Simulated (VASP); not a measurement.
# Pd (P4/mmm) in VASP: a series of runs

Runs on Pd. Level: PBE. Tasks: single point.

All numbers are computed with VASP 6.6.1; they aren't measurements. Logs are shortened: lines on timing, memory, paths and dates and some standing lists are left out, and cuts for length are marked.

## 1. The cell of the first run

The structure is tetragonal, space group P4/mmm (No. 123). The conventional cell has a = 2.639 Å, b = 2.639 Å, c = 2.561 Å, α = 90.00°, β = 90.00°, γ = 90.00°. Within 3.4 Å of Pd (site symmetry 4/mmm) lie 6 Pd at 2.56 to 2.64 Å.

## 2. Single point, PBE (z stretched by -2 % at fixed volume)

Input file INCAR:

```
PREC = Accurate
ENCUT = 500
EDIFF = 1E-6
ISMEAR = -1
SIGMA = 0.03
LREAL = False
LASPH = True
NELM = 120
ALGO = Normal
ISIF = 2
LWAVE = False
LCHARG = True
GGA = PE
LELF = True
LVHAR = True
NBANDS = 11
GGA_COMPAT = False
```

Input file KPOINTS:

```
regular mesh
0
Gamma
  13 13 13
```

Input file POSCAR:

```
Pd
1.0
    2.6394352766      0.0000000000      0.0000000000
    0.0000000000      2.6394352766      0.0000000000
    0.0000000000      0.0000000000      2.5606494632
Pd
1
Direct
    0.0000000000      0.0000000000      0.0000000000
```

Potentials or basis: VASP PAW PBE potentials, release 64 (Pd).

The run is started by

```
> cat potpaw_PBE.64/Pd/POTCAR > POTCAR
> mpirun -np 1 vasp_std > vasp.out
```

OUTCAR:

```text
PREC = Accurate
   ENCUT = 500
   EDIFF = 1E-6
   ISMEAR = -1
   LREAL = False
   LASPH = True
   NELM = 120
   ISIF = 2
   GGA = PE

 ion  position               nearest neighbor table
   1  0.000  0.000  0.000-

  LATTYP: Found a simple tetragonal cell.
 ALAT       =     2.6394352766
 C/A-ratio  =     0.9701505037

  Lattice vectors:

 A1 = (   2.6394352766,   0.0000000000,   0.0000000000)
 A2 = (   0.0000000000,   2.6394352766,   0.0000000000)
 A3 = (   0.0000000000,   0.0000000000,   2.5606494632)

Analysis of symmetry for initial positions (statically):
=====================================================================
 Subroutine PRICEL returns:
 Original cell was already a primitive cell.

 Routine SETGRP: Setting up the symmetry group for a
 simple tetragonal supercell.

 Subroutine GETGRP returns: Found 16 space group operations
 (whereof 16 operations were pure point group operations)
 out of a pool of 16 trial point group operations.

The static configuration has the point symmetry D_4h.

Analysis of symmetry for dynamics (positions and initial velocities):
=====================================================================
 Subroutine PRICEL returns:
 Original cell was already a primitive cell.

 Routine SETGRP: Setting up the symmetry group for a
 simple tetragonal supercell.

 Subroutine GETGRP returns: Found 16 space group operations
 (whereof 16 operations were pure point group operations)
 out of a pool of 16 trial point group operations.

The dynamic configuration has the point symmetry D_4h.

 Subroutine INISYM returns: Found 16 space group operations
 (whereof 16 operations are pure point group operations),
 and found     1 'primitive' translations

----------------------------------------------------------------------------------------

                                     Primitive cell

  volume of cell :      17.8391

  direct lattice vectors                    reciprocal lattice vectors
     2.639435277  0.000000000  0.000000000     0.378868923  0.000000000  0.000000000
     0.000000000  2.639435277  0.000000000     0.000000000  0.378868923  0.000000000
     0.000000000  0.000000000  2.560649463     0.000000000  0.000000000  0.390525925

  length of vectors
     2.639435277  2.639435277  2.560649463     0.378868923  0.378868923  0.390525925

  position of ions in fractional coordinates (direct lattice)
     0.000000000  0.000000000  0.000000000

  ion indices of the primitive-cell ions
   primitive index   ion index
                 1           1

----------------------------------------------------------------------------------------

 KPOINTS: regular mesh

Automatic generation of k-mesh.
 Grid dimensions read from file:
 generate k-points for:   13   13   13

 Generating k-lattice:

  Cartesian coordinates                     Fractional coordinates (reciprocal lattice)
     0.029143763  0.000000000  0.000000000     0.076923077  0.000000000  0.000000000
     0.000000000  0.029143763  0.000000000     0.000000000  0.076923077  0.000000000
     0.000000000  0.000000000  0.030040456     0.000000000  0.000000000  0.076923077

  Length of vectors
     0.029143763  0.029143763  0.030040456

  Shift w.r.t. Gamma in fractional coordinates (k-lattice)
     0.000000000  0.000000000  0.000000000

 Subroutine IBZKPT returns following result:
 ===========================================

 Found    196 irreducible k-points:

 Following reciprocal coordinates:
            Coordinates               Weight
  0.000000  0.000000  0.000000      1.000000
  0.076923  0.000000  0.000000      4.000000
  0.153846  0.000000  0.000000      4.000000
  0.230769  0.000000  0.000000      4.000000
  0.307692  0.000000  0.000000      4.000000
  0.384615  0.000000  0.000000      4.000000
[... 16 lines left out ...]
  0.307692  0.307692  0.000000      4.000000
  0.384615  0.307692  0.000000      8.000000
 [... further k-points ...]
   k-points           NKPTS =    196   k-points in BZ     NKDIM =    196   number of bands    NBANDS=     11
   number of dos      NEDOS =    301   number of ions     NIONS =      1
   total plane-waves  NPLWV =   8000
   dimension x,y,z NGX =    20 NGY =   20 NGZ =   20
   dimension x,y,z NGXF=    40 NGYF=   40 NGZF=   40
   ions per type =               1
   NGX,Y,Z   is equivalent  to a cutoff of  12.60, 12.60, 12.98 a.u.
   NGXF,Y,Z  is equivalent  to a cutoff of  25.19, 25.19, 25.97 a.u.
 SYSTEM =  unknown system
   PREC   = accura    normal or accurate (medium, high low for compatibility)
   ISTART =      0    job   : 0-new  1-cont  2-samecut
   ICHARG =      2    charge: 1-file 2-atom 10-const
   ISPIN  =      1    spin polarized calculation?
   LNONCOLLINEAR =      F non collinear calculations
   LSORBIT =      F    spin-orbit coupling
   LASPH  =      T    aspherical Exc in radial PAW
   ENCUT  =  500.0 eV  36.75 Ry    6.06 a.u.   4.81  4.81  4.67*2*pi/ulx,y,z
   NELM   =    120;   NELMIN=  2; NELMDL= -5     # of ELM steps
   EDIFF  = 0.1E-05   stopping-criterion for ELM
   LREAL  =      F    real-space projection
   EDIFFG = 0.1E-04   stopping-criterion for IOM
   NSW    =      0    number of steps for IOM
   IBRION =     -1    ionic relax: 0-MD 1-quasi-New 2-CG
   NFREE  =      0    steps in history (QN), initial steepest desc. (CG)
   ISIF   =      2    stress and relaxation
   ISYM   =      2    0-nonsym 1-usesym 2-fastsym
   POTIM  = 0.5000    time-step for ionic-motion
   TEBEG  =    0.0;   TEEND  =   0.0 temperature during run
   PSTRESS=    0.0 pullay stress
   NELECT =      10.0000    total number of electrons
   NUPDOWN=      -1.0000    fix difference up-down
   EMIN   =  10.00;   EMAX   =-10.00  energy-range for DOS
   EFERMI =   0.00;   METHOD = LEGACY
   ISMEAR =    -1;   SIGMA  =   0.03  broadening in eV -4-tet -1-fermi 0-gaus
   EFERMI_NEDOS =   21; number of points for ismear=-14 and -15
   IALGO  =     38    algorithm
   IMIX   =      4    mixing-type and parameters
     AMIX     =   0.40;   BMIX     =  1.00
     AMIX_MAG =   1.60;   BMIX_MAG =  1.00
  volume/ion in A,a.u.               =      17.84       120.38
  Fermi-wavevector in a.u.,A,eV,Ry     =   1.349846  2.550838 24.790948  1.822083
  Thomas-Fermi vector in A             =   2.477399
   LORBIT       =      0    0 simple, 1 ext, 2 COOP (PROOUT), +10 PAW based schemes
   GGA     = PE    functional components
   LHFCALC =     F    Hartree Fock is set to
   AEXX    =    0.0000 exact exchange contribution
   IVDW    =     0    specifies the selected vdW correction
   LEPSILON=     F    determine dielectric tensor
   LRPA    =     F    only Hartree local field effects (RPA)
 non-spin polarized calculation
  energy-cutoff  :      500.00
  volume of cell :       17.84
 maximum number of plane-waves:       465
 NGX is ok and might be reduce to    20
   NGX =  9   NGY =  9   NGZ =  9

 number of electron      10.0000000 magnetization

 Free energy of the ion-electron system (eV)
  ---------------------------------------------------
  ext. energy  EPLUGINS =         0.00000000
  ---------------------------------------------------
  free energy    TOTEN  =        -4.70794919 eV

  energy without entropy =       -4.70344218  energy(sigma->0) =       -4.70569568

 E-fermi :   7.1611     XC(G=0): -11.9003

 val. band max:        7.1579414023   @ k =   0.0000   0.0000   0.2308
 cond. band min:       7.1639168659   @ k =   0.3846   0.0769   0.0769
 fundamental gap:      0.0059754636
 Fermi energy:         7.1611320599

 k-point     1 :       0.0000    0.0000    0.0000
  band No.  band energies     occupation
      1       1.2415      2.00000
      2       2.5891      2.00000
      3       2.7853      2.00000
      4       7.0814      1.86890
      5       7.1995      0.43515
      6       7.1995      0.43515
      7      23.1705      0.00000
      8      23.1705      0.00000
      9      24.4666      0.00000
     10      29.5402      0.00000
     11      29.6300      0.00000

 k-point     2 :       0.0769    0.0000    0.0000
  band No.  band energies     occupation
      1       1.3849      2.00000
      2       2.6311      2.00000
      3       2.8845      2.00000
      4       6.9855      1.99429
      5       7.1107      1.68606
      6       7.2067      0.35888
      7      22.0154      0.00000
      8      23.4154      0.00000
      9      24.7071      0.00000
     10      29.3421      0.00000
     11      30.3971      0.00000

 k-point     3 :       0.1538    0.0000    0.0000
  band No.  band energies     occupation
      1       1.7611      2.00000
      2       2.7200      2.00000
      3       3.2453      2.00000
      4       6.7292      2.00000
      5       6.8725      1.99987
      6       7.2268      0.20177
      7      19.8042      0.00000
      8      24.1117      0.00000
      9      25.3930      0.00000
     10      28.5945      0.00000
     11      30.1899      0.00000

 k-point     4 :       0.2308    0.0000    0.0000
  band No.  band energies     occupation
      1       2.2233      2.00000
      2       2.8322      2.00000
      3       3.9536      2.00000
      4       6.3890      2.00000
      5       6.5543      2.00000
      6       7.2551      0.08356
      7      17.4818      0.00000
      8      25.1613      0.00000
      9      26.4324      0.00000
     10      27.5890      0.00000
     11      29.8944      0.00000

 k-point     5 :       0.3077    0.0000    0.0000
  band No.  band energies     occupation
      1       2.6254      2.00000
      2       2.9664      2.00000
      3       5.0105      2.00000
      4       6.0510      2.00000
      5       6.2362      2.00000
      6       7.2854      0.03127
      7      15.2896      0.00000
      8      26.4353      0.00000
      9      26.6453      0.00000
     10      27.7024      0.00000
     11      29.4375      0.00000
[... 211 lines left out ...]
 k-point    21 :       0.3846    0.2308    0.0000
  band No.  band energies     occupation
      1       3.1126      2.00000
      2       3.8730      2.00000
      3       4.9701      2.00000
      4       6.0872      2.00000
      5       6.7227      2.00000
      6       7.9746      0.00000
      7      14.2041      0.00000
      8      21.2803      0.00000
      9      25.6059      0.00000
     10      29.2030      0.00000
     11      31.1084      0.00000

 k-point    22 :       0.4615    0.2308    0.0000
  band No.  band energies     occupation
      1       3.1981      2.00000
      2       3.8171      2.00000
      3       5.0219      2.00000
      4       5.9562      2.00000
      5       6.7427      2.00000
      6       9.5056      0.00000
      7      12.3361      0.00000
      8      22.5263      0.00000
      9      24.1639      0.00000
     10      28.5959      0.00000
     11      32.5477      0.00000

 k-point    23 :       0.3077    0.3077    0.0000
  band No.  band energies     occupation
      1       3.1085      2.00000
      2       3.6822      2.00000
      3       5.5109      2.00000
      4       6.3411      2.00000
      5       6.4249      2.00000
      6       7.3796      0.00138
      7      16.1124      0.00000
      8      19.0531      0.00000
      9      25.5809      0.00000
     10      30.0879      0.00000
     11      30.9131      0.00000

 k-point    24 :       0.3846    0.3077    0.0000
  band No.  band energies     occupation
      1       3.2267      2.00000
      2       3.4311      2.00000
      3       5.9654      2.00000
      4       6.1424      2.00000
      5       6.4293      2.00000
      6       8.6928      0.00000
      7      14.5183      0.00000
      8      19.5788      0.00000
      9      23.9111      0.00000
     10      29.7218      0.00000
     11      32.1248      0.00000

 [... further k-points ...]

------------------------ aborting loop because EDIFF is reached ----------------------------------------

  FORCE on cell =-STRESS in cart. coord.  units (eV):
  Direction    XX          YY          ZZ          XY          YZ          ZX
  --------------------------------------------------------------------------------------
  -------------------------------------------------------------------------------------
  Total       -0.3204197     -0.3204197      0.6386753     -0.0000000      0.0000000      0.0000000
  in kB      -28.7778041    -28.7778041     57.3612445     -0.0000000      0.0000000      0.0000000
  external PRESSURE =      -0.0647879 kB  Pullay stress =       0.0000000 kB

 VOLUME and BASIS-vectors are now :
 -----------------------------------------------------------------------------
  energy-cutoff  :      500.00
  volume of cell :       17.84
      direct lattice vectors                 reciprocal lattice vectors
     2.639435277  0.000000000  0.000000000     0.378868923  0.000000000  0.000000000
     0.000000000  2.639435277  0.000000000     0.000000000  0.378868923  0.000000000
     0.000000000  0.000000000  2.560649463     0.000000000  0.000000000  0.390525925

 POSITION                                       TOTAL-FORCE (eV/Angst)
 -----------------------------------------------------------------------------------
      0.00000      0.00000      0.00000         0.000000      0.000000      0.000000
 -----------------------------------------------------------------------------------
    total drift:                                0.000000      0.000000      0.000000

  FREE ENERGIE OF THE ION-ELECTRON SYSTEM (eV)
  ---------------------------------------------------
  free  energy   TOTEN  =        -4.7079491860 eV

  energy  without entropy=       -4.7034421799  energy(sigma->0) =       -4.70569568
```

It took 15 s on 1 thread of Intel Xeon 8481C, shared host; peak memory 0.15 GiB.

What came out:

| Property | Result |
| --- | --- |
| Free energy | -4.7079 eV |
| Pressure | 0.0 GPa |
| Band gap on the k mesh | zero (bands 5 and 6 overlap by 1.79 eV) |

Stress tensor (GPa, compression positive):
```
-2.88  0.00  0.00
 0.00 -2.88  0.00
 0.00  0.00  5.74
```

Levels at points of the mesh, in eV from the Fermi level:
| k point | band 3 | band 4 | band 5 | band 6 | band 7 | band 8 |
| --- | --- | --- | --- | --- | --- | --- |
| (0.00, 0.00, 0.00) | -4.38 | -0.08 | 0.04 | 0.04 | 16.01 | 16.01 |

Caveat: the stress differs along the axes, from -3 to 6 GPa.

## 3. Single point, PBE (z stretched by -1 % at fixed volume)

Input file INCAR:

```
SYSTEM = Pd
PREC = Accurate
ENCUT = 500
EDIFF = 1E-6
ISMEAR = -1
SIGMA = 0.03
LREAL = .False.
LASPH = .True.
NELM = 120
ALGO = Normal
ISIF = 2
LWAVE = .False.
LCHARG = .False.
GGA = PE
NBANDS = 11
GGA_COMPAT = .False.
```

Input file KPOINTS:

```
Automatic mesh
0
Gamma
  13 13 13
  0 0 0
```

Input file POSCAR:

```
Pd
1.0
    2.6260709615      0.0000000000      0.0000000000
    0.0000000000      2.6260709615      0.0000000000
    0.0000000000      0.0000000000      2.5867785394
Pd
1
Direct
    0.0000000000      0.0000000000      0.0000000000
```

Potentials or basis: VASP PAW PBE potentials, release 64 (Pd).

The run is started by

```
> cat potpaw_PBE.64/Pd/POTCAR > POTCAR
> mpirun -np 1 vasp_std > vasp.out
```

Run time: 14 s. Hardware: 1 thread of Intel Xeon 8481C, shared host; peak memory 0.15 GiB.

The run converged. Its results:

```
Free energy            : -4.7151 eV
Pressure               : -0.2 GPa
Band gap on the k mesh : zero (bands 5 and 6 overlap by 1.72 eV)
```

Stress tensor (GPa, compression positive):
```
-1.63  0.00  0.00
 0.00 -1.63  0.00
 0.00  0.00  2.57
```

Levels at points of the mesh, in eV from the Fermi level:
```
           k point  band 1  band 2  band 3  band 4  band 5  band 6  band 7  band 8  band 9  band 10
(0.00, 0.00, 0.00)   -5.91   -4.51   -4.42   -0.04    0.02    0.02   16.23   16.23   16.87    22.56
```
